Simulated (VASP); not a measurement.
Runs of VASP 6.6.1 on Si2W. The structure is that of space group I4/mmm (No. 139), or close to it. The cells are those of the table. 

```csv
task,cell,cutoff (eV),gap on the mesh (eV),pressure (GPa),largest force (eV/Å)
single point,"a = 4.559, b = 4.559, c = 4.592 Å, angles 138.9, 138.9, 60.4°, 3 atoms",520,none,(a),0.30
single point,"a = 4.542, b = 4.542, c = 4.526 Å, angles 138.5, 138.5, 59.7°, 3 atoms",520,none,-6.5,0.32
single point,"a = 4.532, b = 4.532, c = 4.481 Å, angles 138.2, 138.2, 59.2°, 3 atoms",520,none,-5.9,0.30
electric field gradients,"a = 4.554, b = 4.554, c = 4.570 Å, angles 138.8, 138.8, 60.2°, 3 atoms",400,none,-6.5,0.31
electric field gradients,"a = 4.608 Å, angles 138.6, 138.6, 59.9°, 3 atoms",520,none,-14.2,0.39
```

Alike in all rows: level LDA; potentials or basis VASP PAW LDA potentials, release 64 (Si, W_sv); no spin polarisation; k mesh 11 × 11 × 14; smearing fermi-dirac 0.05 eV.

**Question.** Estimate the missing entries.

**Answer.** (a) -6.2.

Caveats: the cell stands under tension; spin-orbit coupling is left out, which moves the levels of the heavy elements.

A k mesh can miss the band edges, and the runs leave out spin-orbit coupling on W.

A gap of «none» marks levels without a gap at the run's occupations.

Cost: 5 timed runs behind this (inputs of 3 atoms) took 3.6 to 16 min of wall time each (median 9.6 min), on one MPI rank of various AMD EPYC and Intel Xeon processors. Launch command: `mpirun -np 1 vasp_std > vasp.out`. The hosts were shared, so the times are rough.
